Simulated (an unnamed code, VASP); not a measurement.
Ta4C3 in VASP and in the unnamed code

```
CELL_PARAMETERS angstrom
4.42456 0.00000 0.00000
0.00000 4.42456 0.00000
0.00000 0.00000 4.42456
ATOMIC_POSITIONS crystal
Ta 0.00000 0.50000 0.50000
Ta 0.50000 0.00000 0.50000
Ta 0.50000 0.50000 0.00000
Ta 0.00000 0.00000 0.00000
C 0.50000 0.00000 0.00000
C 0.00000 0.50000 0.00000
C 0.00000 0.00000 0.50000
```

Alike in both runs: functional r2SCAN; k mesh 8 × 8 × 8; occupations gaussian, width 0.1 eV; no spin polarisation.

The unnamed code relaxed the structure, and its values are those at the end. VASP's run is a single point on that final structure, the one shown.

```csv
,VASP,unnamed code
version,VASP 6.6.1,unnamed code
potentials or method,"VASP PAW PBE potentials, release 64 (Ta_sv_GW, C)","scalar-relativistic, plane waves, PAW"
plane-wave cutoff (eV),770,500
valence electrons in the cell,64,64
```

VASP gave:

```
gap on the k mesh at the Fermi level (eV) : none
pressure (GPa)                            : -0.2
```

Task: Estimate the unnamed code's values.

Result: gap on the k mesh at the Fermi level (eV): none; pressure (GPa): 0.0.

VASP's potentials were made for PBE, not for r2SCAN. A gap of «none» marks a metal or a gap that the smearing closes. The functional is the same, so the differences come from potentials, cutoffs and numerics.

Neither program's run includes spin-orbit coupling.

How long it took:

|  | VASP | unnamed code |
| --- | --- | --- |
| wall time | not given | 55 s |
| run on | 1 core | 1 thread |
| processor | Intel Xeon Platinum 8259CL (Skylake/Cascade Lake) | Arm Neoverse V1 |
| launch command | `mpirun -np 1 vasp_std > vasp.out` | `dft run input.yaml --threads 1 --pin off --max-ram 3072MiB --backend cpu --events-out ev --progress --plain --runs-dir out` |

Each time is that of a single run on a host shared with other jobs, which can slow it. The unnamed code's time covers its whole relaxation, of 3 steps. The unnamed code was a development build.
